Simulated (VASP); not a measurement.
The system is In3PN2.

```xyz
6
Lattice="3.0608 -5.2955 0.0000 3.0608 5.2955 0.0000 -0.0232 0.0000 3.4923" Properties=species:S:1:pos:R:3 pbc="T T T"
In    1.5188    2.6478    1.7462
In    1.5188   -2.6478    1.7462
In    3.0492    0.0000    1.7462
P     0.0000    0.0000    0.0000
N     3.0608   -1.7793    0.0000
N     3.0608    1.7793    0.0000
```

The cell was generated, and may not be a known phase.

```yaml
Program: VASP 6.6.1
Task: relaxation of cell and atoms
Functional: PBE
Potentials_or_basis: VASP PAW PBE potentials, release 64 (In_d, P, N)
Cutoff: 600 eV
k_mesh: 2 × 2 × 3
Occupations: gaussian, width 0.15 eV
Spin: no spin polarisation
```

At the start: pressure -7.3 GPa; volume 18.87 Å³/atom.

**Question.** How do energy, volume and symmetry change on relaxing?

**Answer.** Over 6 steps the energy falls by 230.2 meV/atom and the volume is 16.79 Å³/atom (-11.0 %); space group P6/mmm (No. 191, to 0.1 Å) before and after.

Step by step:
```csv
step,energy change (eV),largest force (eV/Å),pressure (GPa),volume (Å³)
1,0.0000,0.0196,-7.27,113.21
2,-1.2746,0.1026,0.90,99.29
3,-1.3119,0.1088,3.33,97.30
4,-1.3729,0.0570,-0.37,101.10
5,-1.3797,0.0686,0.44,100.16
6,-1.3809,0.0451,-0.22,100.75
```

Final structure:
```
In P N
1.0
     3.10926   -5.38270   -0.00494
     3.10926    5.38270   -0.00494
    -0.02845    0.00000    3.01010
In P N
3 1 2
Direct
  0.00000 0.50000 0.50000
  0.50000 0.00000 0.50000
  0.50000 0.50000 0.50000
  0.00000 0.00000 0.00000
  0.66721 0.33279 0.00000
  0.33279 0.66721 0.00000
```

Caveat: the k points lie up to 0.70 Å⁻¹ apart in the final cell; the relaxation stopped at a loose force limit of 0.08 eV/Å, so its end isn't a converged minimum.

Cost: the PBE cell relaxation behind this (6 atoms in its input) took 3.3 min of wall time on one MPI rank of Intel Xeon (Emerald Rapids). The command was `mpirun -np 1 vasp_std > vasp.out`. The host was shared, so the time is rough.
